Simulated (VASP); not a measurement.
Set up this calculation in VASP 6.6.1, as the native input.

```yaml
Task: single point
Functional: PBE
Potentials_or_basis: VASP PAW PBE potentials, release 64 (Nd_3, O), 4f in core
Cutoff: 600 eV
k_mesh: 6 × 6 × 10
Occupations: gaussian, width 0.1 eV
Spin: no spin polarisation
Dipole_correction: no
Further_INCAR_settings: ALGO = Normal; EDIFF = 1e-06; NBANDS = 33
```

The structure of Nd4O lies in POSCAR:

```
Nd4O
1.0
    3.6560870559     -5.3330441082      0.0000000000
    3.6560870559      5.3330441082      0.0000000000
    0.0000000000      0.0000000000      3.6773216820
Nd O
4 1
Direct
    0.7653777167      0.7653777167      0.5000000000
    0.2346222833      0.2346222833      0.5000000000
    0.7635634475      0.2364365525      0.0000000000
    0.2364365525      0.7635634475      0.0000000000
    0.0000000000      0.0000000000      0.0000000000
```

The cell was generated, and may not be a known phase.

The input as run:

INCAR

```
SYSTEM = Nd4O
PREC = Accurate
ENCUT = 600
EDIFF = 1E-6
ISMEAR = 0
SIGMA = 0.1
LREAL = .False.
LASPH = .True.
NELM = 200
ALGO = Normal
ISIF = 2
LWAVE = .False.
LCHARG = .False.
GGA = PE
NBANDS = 33
GGA_COMPAT = .False.
LMAXMIX = 6
```

KPOINTS

```
regular mesh
0
Gamma
  6 6 10
  0 0 0
```

Potentials or basis: VASP PAW PBE potentials, release 64 (Nd_3, O), 4f in core.

Command:

```sh
$ cat potpaw_PBE.64/Nd_3/POTCAR potpaw_PBE.64/O/POTCAR > POTCAR
$ mpirun -np 1 vasp_std > vasp.out
```

It gave:

```json
{
  "Pressure": "0.2 GPa",
  "Band gap on the k mesh": "zero (bands 25 and 26 overlap by 0.68 eV)"
}
```

Caveat: spin-orbit coupling is left out, which moves the levels of the heavy elements; the 4f electrons are frozen in the core, so they carry no moment and show no levels; the run has no spin polarisation.

Wall time 7 min on 1 thread of Intel(R) Xeon(R) Platinum 8375C CPU @ 2.90GHz (Ice Lake), on a shared host, peak memory 0.51 GiB.
